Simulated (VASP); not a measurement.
Wanted: the native input for a VASP 6.6.1 run.

| Quantity | Value |
| --- | --- |
| Task | single point |
| Functional | PBE |
| Potentials or basis | VASP PAW PBE potentials, release 64 (Ba_sv, Br) |
| Cutoff | 500 eV |
| k mesh | 14 × 14 × 14 |
| Occupations | gaussian, width 0.1 eV |
| Spin | no spin polarisation |
| Dipole correction | no |
| Further INCAR settings | ALGO = Normal; EDIFF = 1e-06; NBANDS = 16 |

The structure of BaBr lies in POSCAR:

```
BaBr
1.0
    0.0000000000      3.7663138572      3.7663138572
    3.7663138572      0.0000000000      3.7663138572
    3.7663138572      3.7663138572      0.0000000000
Ba Br
1 1
Direct
    0.2500000000      0.2500000000      0.2500000000
    0.0000000000      0.0000000000      0.0000000000
```

One way to write it, as run:

INCAR

```
ALGO     = Normal         # electronic algorithm
EDIFF    = 1E-6           # SCF threshold, eV
ENCUT    = 500            # plane-wave cutoff, eV
GGA      = PE             # functional
GGA_COMPAT= False        
ISIF     = 2              # what is computed and relaxed
ISMEAR   = 0              # smearing method
LASPH    = True           # aspherical terms in the spheres
LCHARG   = False          # write CHGCAR
LREAL    = False          # projectors in reciprocal space
LWAVE    = False          # write WAVECAR
NBANDS   = 16             # bands
NELM     = 120            # most SCF steps
PREC     = Accurate       # precision mode
SIGMA    = 0.1            # smearing width, eV
```

KPOINTS

```
k-points
0
Gamma
  14 14 14
```

Potentials or basis: VASP PAW PBE potentials, release 64 (Ba_sv, Br).

Launch:

```console
$ cat potpaw_PBE.64/Ba_sv/POTCAR potpaw_PBE.64/Br/POTCAR > POTCAR
$ mpirun -np 1 vasp_std > vasp.out
```

It gave:

```json
{
  "Pressure": "0.2 GPa",
  "Band gap on the k mesh": "zero (an odd number of electrons rules out a gap without spin polarisation)"
}
```

Caveat: spin-orbit coupling is left out, which moves the levels of the heavy elements; an odd number of electrons without spin polarisation forces a metal; a magnetic or distorted state may lie lower.

Run time: 2.8 min on 1 thread of Intel Xeon 8481C, with other jobs on the host, peak memory 0.36 GiB.
